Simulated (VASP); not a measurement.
GdCd, 2 atoms in the cell. The typed cell holds 2 atoms: a = 3.713 Å, b = 3.746 Å, c = 3.804 Å, α = 90.34°, β = 89.99°, γ = 89.54°. 

| Item | Value |
| --- | --- |
| Program | VASP 6.6.1 |
| Task | single point |
| Functional | PBEsol |
| Potentials or basis | VASP PAW PBE potentials, release 64 (Gd, Cd) |
| Cutoff | 520 eV |
| k mesh | 5 × 5 × 5 |
| Occupations | fermi-dirac, width 0.05 eV |
| Spin | collinear spin, ferromagnetic start |
| Starting moments | [7.0, 0.0] μB |
| Dipole correction | no |
| Further INCAR settings | ALGO = Normal; EDIFF = 1e-07; NBANDS = 26 |

Potentials or basis: VASP PAW PBE potentials, release 64 (Gd, Cd).

Run with:

```console
$ cat potpaw_PBE.64/Gd/POTCAR potpaw_PBE.64/Cd/POTCAR > POTCAR
$ mpirun -np 1 vasp_std > vasp.out
```

Hardware: 1 thread of AMD EPYC 9R45 96-Core Processor (Zen 5) (shared host).

**Question.** How long does it take, and how much memory?

**Answer.** Wall time 2.4 min on 1 thread of AMD EPYC 9R45 96-Core Processor (Zen 5) (shared host), peak memory 0.26 GiB. Counts: scf iterations 27, k points 63.
